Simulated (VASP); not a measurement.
# MnSb (P6_3/mmc) in VASP: notebook, part 2 of 2

VASP 6.6.1. The steps go on from the part before.

## Step 3: Single point, PBE

This run uses another cell than the first one, of 17.64 Å³/atom.

INCAR

```
  PREC = Accurate
  ENCUT = 520
  EDIFF = 1E-6
  ISMEAR = 0
  SIGMA = 0.05
  LREAL = False
  LASPH = True
  NELM = 60
  ALGO = Normal
  ISIF = 2
  LWAVE = False
  LCHARG = False
  GGA = PE
  NBANDS = 26
```

KPOINTS

```
Automatic mesh
0
Gamma
  12 12 8
```

POSCAR

```
MnSb
1.0
    4.1185275600      0.0000000000      0.0000000000
   -2.0592637800      3.5667494931      0.0000000000
    0.0000000000      0.0000000000      4.8044609997
Mn Sb
2 2
Direct
    0.0000000000      0.0000000000      0.0000000000
    0.0000000000      0.0000000000      0.5000000000
    0.3333333333      0.6666666667      0.2500000000
    0.6666666667      0.3333333333      0.7500000000
```

Potentials or basis: VASP PAW PBE potentials, release 64 (Mn_pv, Sb).

Started as:

```sh
$ cat potpaw_PBE.64/Mn_pv/POTCAR potpaw_PBE.64/Sb/POTCAR > POTCAR
$ mpirun -np 1 vasp_std > vasp.out
```

OUTCAR:

```text
PREC = Accurate
   ENCUT = 520
   EDIFF = 1E-6
   ISMEAR = 0
   LREAL = False
   LASPH = True
   NELM = 60
   ISIF = 2
   GGA = PE

 ion  position               nearest neighbor table
   1  0.000  0.000  0.000-   2 2.40   2 2.40   4 2.66   3 2.66   3 2.66   4 2.66   4 2.66   3 2.66

   2  0.000  0.000  0.500-   1 2.40   1 2.40   4 2.66   3 2.66   3 2.66   4 2.66   4 2.66   3 2.66

   3  0.333  0.667  0.250-   1 2.66   2 2.66   1 2.66   2 2.66   1 2.66   2 2.66   4 3.38   4 3.38
                             4 3.38   4 3.38   4 3.38   4 3.38
   4  0.667  0.333  0.750-   1 2.66   2 2.66   1 2.66   2 2.66   1 2.66   2 2.66   3 3.38   3 3.38
                             3 3.38   3 3.38   3 3.38   3 3.38

  LATTYP: Found a hexagonal cell.
 ALAT       =     4.1185275600
 C/A-ratio  =     1.1665482214

  Lattice vectors:

 A1 = (   4.1185275600,   0.0000000000,   0.0000000000)
 A2 = (  -2.0592637800,   3.5667494931,   0.0000000000)
 A3 = (   0.0000000000,   0.0000000000,   4.8044609997)

Analysis of symmetry for initial positions (statically):
=====================================================================
 Subroutine PRICEL returns:
 Original cell was already a primitive cell.

 Routine SETGRP: Setting up the symmetry group for a
 hexagonal supercell.

 Subroutine GETGRP returns: Found 24 space group operations
 (whereof 12 operations were pure point group operations)
 out of a pool of 24 trial point group operations.

The static configuration has the point symmetry D_3d.
 The point group associated with its full space group is D_6h.

Analysis of symmetry for dynamics (positions and initial velocities):
=====================================================================
 Subroutine PRICEL returns:
 Original cell was already a primitive cell.

 Routine SETGRP: Setting up the symmetry group for a
 hexagonal supercell.

 Subroutine GETGRP returns: Found 24 space group operations
[... 125 lines left out ...]
   IALGO  =     38    algorithm
   IMIX   =      4    mixing-type and parameters
     AMIX     =   0.40;   BMIX     =  1.00
     AMIX_MAG =   1.60;   BMIX_MAG =  1.00
  volume/ion in A,a.u.               =      17.64       119.07
  Fermi-wavevector in a.u.,A,eV,Ry     =   1.308045  2.471846 23.279308  1.710981
  Thomas-Fermi vector in A             =   2.438738
   LORBIT       =      0    0 simple, 1 ext, 2 COOP (PROOUT), +10 PAW based schemes
   GGA     = PE    functional components
   LHFCALC =     F    Hartree Fock is set to
   AEXX    =    0.0000 exact exchange contribution
   IVDW    =     0    specifies the selected vdW correction
   LEPSILON=     F    determine dielectric tensor
   LRPA    =     F    only Hartree local field effects (RPA)
 non-spin polarized calculation
 Gauss-broadening in eV      SIGMA  =   0.05
  energy-cutoff  :      520.00
  volume of cell :       70.58
 maximum number of plane-waves:      1928
 NGX is ok and might be reduce to    32
   NGX = 15   NGY = 15   NGZ = 17

 number of electron      36.0000050 magnetization

 Free energy of the ion-electron system (eV)
  ---------------------------------------------------
  ext. energy  EPLUGINS =         0.00000000
  ---------------------------------------------------
  free energy    TOTEN  =       -25.63530127 eV

  energy without entropy =      -25.62793227  energy(sigma->0) =      -25.63161677

 E-fermi :   9.6013     XC(G=0): -11.6128

 val. band max:        9.6000628769   @ k =   0.3333   0.1667   0.0000
 cond. band min:       9.6031122318   @ k =   0.2500   0.2500   0.0000
 fundamental gap:      0.0030493549
 Fermi energy:         9.6012909405

 k-point     1 :       0.0000    0.0000    0.0000
  band No.  band energies     occupation
      1     -38.5739      2.00000
      2     -38.0407      2.00000
      3     -37.9492      2.00000
      4     -37.9492      2.00000
      5     -37.8875      2.00000
      6     -37.8875      2.00000
[... 685 lines left out ...]
     25      14.5548      0.00000
     26      15.5654      0.00000

 [... further k-points ...]

------------------------ aborting loop because EDIFF is reached ----------------------------------------

  FORCE on cell =-STRESS in cart. coord.  units (eV):
  Direction    XX          YY          ZZ          XY          YZ          ZX
  --------------------------------------------------------------------------------------
  -------------------------------------------------------------------------------------
  Total       -0.0879191     -0.0879191      0.0174991      0.0000000     -0.0000000      0.0000000
  in kB       -1.9958811     -1.9958811      0.3972522      0.0000000     -0.0000000      0.0000000
  external PRESSURE =      -1.1981700 kB  Pullay stress =       0.0000000 kB

 VOLUME and BASIS-vectors are now :
 -----------------------------------------------------------------------------
  energy-cutoff  :      520.00
  volume of cell :       70.58
      direct lattice vectors                 reciprocal lattice vectors
     4.118527560  0.000000000  0.000000000     0.242805222  0.140183660  0.000000000
    -2.059263780  3.566749493  0.000000000     0.000000000  0.280367321  0.000000000
     0.000000000  0.000000000  4.804461000     0.000000000  0.000000000  0.208139893

 POSITION                                       TOTAL-FORCE (eV/Angst)
 -----------------------------------------------------------------------------------
      0.00000      0.00000      0.00000         0.000000      0.000000      0.000000
      0.00000      0.00000      2.40223         0.000000      0.000000      0.000000
     -0.00000      2.37783      1.20112         0.000000      0.000000     -0.000000
      2.05926      1.18892      3.60335        -0.000000     -0.000000      0.000000
 -----------------------------------------------------------------------------------
    total drift:                                0.000000     -0.000000      0.000000

  FREE ENERGIE OF THE ION-ELECTRON SYSTEM (eV)
  ---------------------------------------------------
  free  energy   TOTEN  =       -25.6353012656 eV

  energy  without entropy=      -25.6279322716  energy(sigma->0) =      -25.63161677
```

OSZICAR:

```text
N       E                     dE             d eps       ncg     rms          rms(c)
DAV:   1     0.329579378062E+03    0.32958E+03   -0.19166E+04  5340   0.145E+03
DAV:   2    -0.105335996936E+02   -0.34011E+03   -0.32900E+03  5090   0.399E+02
DAV:   3    -0.276229583755E+02   -0.17089E+02   -0.16656E+02  5746   0.999E+01
DAV:   4    -0.279753256493E+02   -0.35237E+00   -0.35125E+00  5458   0.143E+01
DAV:   5    -0.279827871531E+02   -0.74615E-02   -0.74604E-02  5682   0.233E+00    0.166E+01
DAV:   6    -0.304070818670E+02   -0.24243E+01   -0.32683E+01  5190   0.603E+01    0.205E+01
DAV:   7    -0.257787777409E+02    0.46283E+01   -0.25234E+01  5276   0.435E+01    0.578E+00
DAV:   8    -0.256499717844E+02    0.12881E+00   -0.91102E-01  5092   0.659E+00    0.135E+00
DAV:   9    -0.256360376597E+02    0.13934E-01   -0.46271E-02  5412   0.185E+00    0.632E-01
DAV:  10    -0.256353078345E+02    0.72983E-03   -0.31615E-03  5114   0.382E-01    0.101E-01
DAV:  11    -0.256353048420E+02    0.29925E-05   -0.48124E-04  5460   0.225E-01    0.410E-02
DAV:  12    -0.256353021487E+02    0.26933E-05   -0.47467E-05  5156   0.665E-02    0.216E-02
DAV:  13    -0.256353012656E+02    0.88314E-06   -0.51679E-06  5190   0.147E-02
   1 F= -.25635301E+02 E0= -.25631617E+02  d E =-.736899E-02
```

stdout:

```text
POSCAR found type information on POSCAR MnSb
 POSCAR found :  2 types and       4 ions
 scaLAPACK will be used
 LDA part: xc-table for (Slater+PW92), standard interpolation
 POSCAR, INCAR and KPOINTS ok, starting setup
 FFT: planning ... GRIDC
 FFT: planning ... GRID_SOFT
 FFT: planning ... GRID
 WAVECAR not read
 entering main loop
```

It took 89 s on 1 thread of AMD EPYC 9R45 (Zen 5), shared host; peak memory 0.26 GiB.

Results:

```yaml
Free_energy: -25.6353 eV
Pressure: -0.1 GPa
Band_gap_on_the_k_mesh: zero (bands 18 and 19 overlap by 0.95 eV)
```

Stress tensor (GPa, compression positive):
```
-0.20  0.00  0.00
 0.00 -0.20  0.00
 0.00  0.00  0.04
```

Caveat: spin-orbit coupling is left out, which moves the levels of the heavy elements; the run has no spin polarisation. Spin polarisation is off, so any magnetic state and its effect on volume and gap are missing.

## Step 4: Relaxation of shape and atoms at fixed volume, PBE (17.29 Å³/atom)

INCAR

```
ALGO = Normal
EDIFF = 1E-6
EDIFFG = -0.01
ENCUT = 600
GGA = PE
IBRION = 2
ISIF = 4
ISMEAR = 0
LASPH = T
LCHARG = F
LREAL = F
LWAVE = F
NELM = 80
NSW = 60
PREC = Accurate
SIGMA = 0.05
```

KPOINTS

```
k-points
0
Gamma
  12 12 8
```

POSCAR

```
MnSb
1.0
    4.0908856025      0.0000000000      0.0000000000
   -2.0454428013      3.5428108558      0.0000000000
    0.0000000000      0.0000000000      4.7722153234
Mn Sb
2 2
Direct
    0.0000000000      0.0000000000      0.0000000000
    0.0000000000      0.0000000000      0.5000000000
    0.3333333333      0.6666666667      0.2500000000
    0.6666666667      0.3333333333      0.7500000000
```

Started as:

```sh
$ cat potpaw_PBE.64/Mn_pv/POTCAR potpaw_PBE.64/Sb/POTCAR > POTCAR
$ mpirun -np 1 vasp_std > vasp.out
```

Run time: 4.5 min. Hardware: 1 thread of AMD EPYC 9R45 (Zen 5), shared host; peak memory 0.31 GiB.

Results (log left out):

```yaml
Free_energy: -25.6240 eV
Energy_gained_by_relaxing: 0.1 meV/atom
Ionic_steps: 4
Pressure_after_relaxing: 2.7 GPa
Band_gap_on_the_k_mesh: zero (bands 18 and 19 overlap by 1.02 eV)
```

The path:
```tsv
step	energy change (eV)	largest force (eV/Å)	pressure (GPa)	volume (Å³)
1	0.0000	0.0000	2.70	69.16
2	-0.0003	0.0000	2.68	69.16
3	-0.0003	0.0000	2.65	69.16
4	-0.0003	0.0000	2.69	69.16
```

Final structure:
```yaml
crystal:
  lattice:
    - [4.08472, 0.00000, 0.00000]
    - [-2.04236, 3.53747, 0.00000]
    - [0.00000, 0.00000, 4.78662]
  atoms:
    - { symbol: Mn, position: [0.00000, 0.00000, 0.00000] }
    - { symbol: Mn, position: [0.00000, 0.00000, 0.50000] }
    - { symbol: Sb, position: [0.33333, 0.66667, 0.25000] }
    - { symbol: Sb, position: [0.66667, 0.33333, 0.75000] }
```

Levels at points of the mesh, in eV from the Fermi level:
| k point | band 15 | band 16 | band 17 | band 18 | band 19 | band 20 | band 21 | band 22 |
| --- | --- | --- | --- | --- | --- | --- | --- | --- |
| (0.00, 0.00, 0.00) | -0.45 | -0.45 | 0.64 | 0.64 | 0.80 | 0.80 | 2.54 | 2.74 |
| (0.50, 0.00, 0.00) | -1.86 | -1.26 | -0.81 | -0.07 | 0.08 | 0.74 | 0.81 | 1.23 |
| (0.00, 0.00, 0.50) | -0.90 | -0.90 | -0.90 | -0.90 | 0.94 | 0.94 | 3.24 | 3.24 |
| (0.50, 0.00, 0.50) | -0.71 | -0.71 | -0.39 | -0.39 | -0.38 | -0.38 | 1.43 | 1.43 |

Caveat: spin-orbit coupling is left out, which moves the levels of the heavy elements; the run has no spin polarisation.

## Step 5: Relaxation of cell and atoms, PBE

This run uses another cell than the first one, of 17.64 Å³/atom.

INCAR

```
PREC = Accurate ; ENCUT = 600
EDIFF = 1E-6 ; ISMEAR = 0
SIGMA = 0.05 ; LREAL = F
LASPH = T ; NELM = 60
ALGO = Normal ; ISIF = 3
LWAVE = F ; LCHARG = F
GGA = PE ; IBRION = 2
NSW = 50 ; EDIFFG = -0.01
```

KPOINTS

```
regular mesh
0
Gamma
  12 12 8
```

POSCAR

```
MnSb
1.0
    4.1185275600      0.0000000000      0.0000000000
   -2.0592637800      3.5667494931      0.0000000000
    0.0000000000      0.0000000000      4.8044609997
Mn Sb
2 2
Direct
    0.0000000000      0.0000000000      0.0000000000
    0.0000000000      0.0000000000      0.5000000000
    0.3333333333      0.6666666667      0.2500000000
    0.6666666667      0.3333333333      0.7500000000
```

Started as:

```sh
$ cat potpaw_PBE.64/Mn_pv/POTCAR potpaw_PBE.64/Sb/POTCAR > POTCAR
$ mpirun -np 1 vasp_std > vasp.out
```

It took 7.4 min on 1 thread of AMD EPYC 9R45 (Zen 5), shared host; peak memory 0.32 GiB.

It converged, with:

```yaml
Free_energy: -25.6352 eV
Relaxed_volume: 17.62 Å³/atom
Relaxed_cell: a = 4.114 Å, b = 4.114 Å, c = 4.808 Å, α = 90.00°, β = 90.00°, γ = 120.00°
Space_group_after_relaxing_to_0.1_Å: P6_3/mmc (No. 194)
Energy_gained_by_relaxing: 0.0 meV/atom
Ionic_steps: 8
Pressure_after_relaxing: 0.0 GPa
Band_gap_on_the_k_mesh: zero (bands 18 and 19 overlap by 0.96 eV)
```

Stress tensor (GPa, compression positive):
```
-0.02  0.00  0.00
 0.00 -0.02  0.00
 0.00  0.00  0.07
```

The path:
| step | energy change (eV) | largest force (eV/Å) | pressure (GPa) | volume (Å³) |
| --- | --- | --- | --- | --- |
| 1 | 0.0000 | 0.0000 | -0.17 | 70.58 |
| 2 | 0.0000 | 0.0000 | 0.21 | 70.38 |
| 3 | -0.0001 | 0.0000 | 0.09 | 70.46 |
| 4 | -0.0001 | 0.0000 | 0.09 | 70.47 |
| 5 | -0.0001 | 0.0000 | -0.04 | 70.52 |
| 6 | -0.0001 | 0.0000 | 0.00 | 70.48 |
| 7 | -0.0001 | 0.0000 | 0.01 | 70.47 |
| 8 | -0.0001 | 0.0000 | 0.01 | 70.49 |

Final structure:
```
Mn Sb
1.0
     4.11444    0.00000    0.00000
    -2.05722    3.56321    0.00000
     0.00000    0.00000    4.80787
Mn Sb
2 2
Direct
  0.00000 0.00000 0.00000
  0.00000 0.00000 0.50000
  0.33333 0.66667 0.25000
  0.66667 0.33333 0.75000
```

Levels at points of the mesh, in eV from the Fermi level:
```tsv
k point	band 16	band 17	band 18	band 19	band 20	band 21
(0.00, 0.00, 0.00)	-0.43	0.59	0.59	0.79	0.79	2.48
(0.50, 0.00, 0.00)	-1.24	-0.79	-0.06	0.08	0.73	0.80
(0.00, 0.00, 0.50)	-0.87	-0.87	-0.87	0.86	0.86	3.16
(0.50, 0.00, 0.50)	-0.70	-0.37	-0.37	-0.37	-0.37	1.40
```

Caveat: spin-orbit coupling is left out, which moves the levels of the heavy elements; the run has no spin polarisation. Spin polarisation is off, so any magnetic state and its effect on volume and gap are missing.

## Step 6: Summary

| task | cell | cutoff (eV) | gap on the mesh (eV) | pressure (GPa) |
| --- | --- | --- | --- | --- |
| single point | a = 4.090, b = 4.090, c = 4.775 Å, angles 90.0, 90.0, 120.0°, 4 atoms | 520 | none | 2.7 |
| single point | a = 4.119, b = 4.119, c = 4.804 Å, angles 90.0, 90.0, 120.0°, 4 atoms | 520 | none | -0.1 |
| relaxation of shape and atoms at fixed volume | relaxed from a = 4.091, b = 4.091, c = 4.772 Å, angles 90.0, 90.0, 120.0°, 4 atoms | 600 | none | 2.7 |
| relaxation of cell and atoms | relaxed from a = 4.119, b = 4.119, c = 4.804 Å, angles 90.0, 90.0, 120.0°, 4 atoms | 600 | none | 0.0 |

Alike in all rows: level PBE; potentials or basis VASP PAW PBE potentials, release 64 (Mn_pv, Sb); no spin polarisation; k mesh 12 × 12 × 8; smearing gaussian 0.05 eV.

Caveats: spin-orbit coupling is left out, which moves the levels of the heavy elements; the run has no spin polarisation.

Total energies depend on the potentials used, so only differences within one code and one set of settings carry meaning.
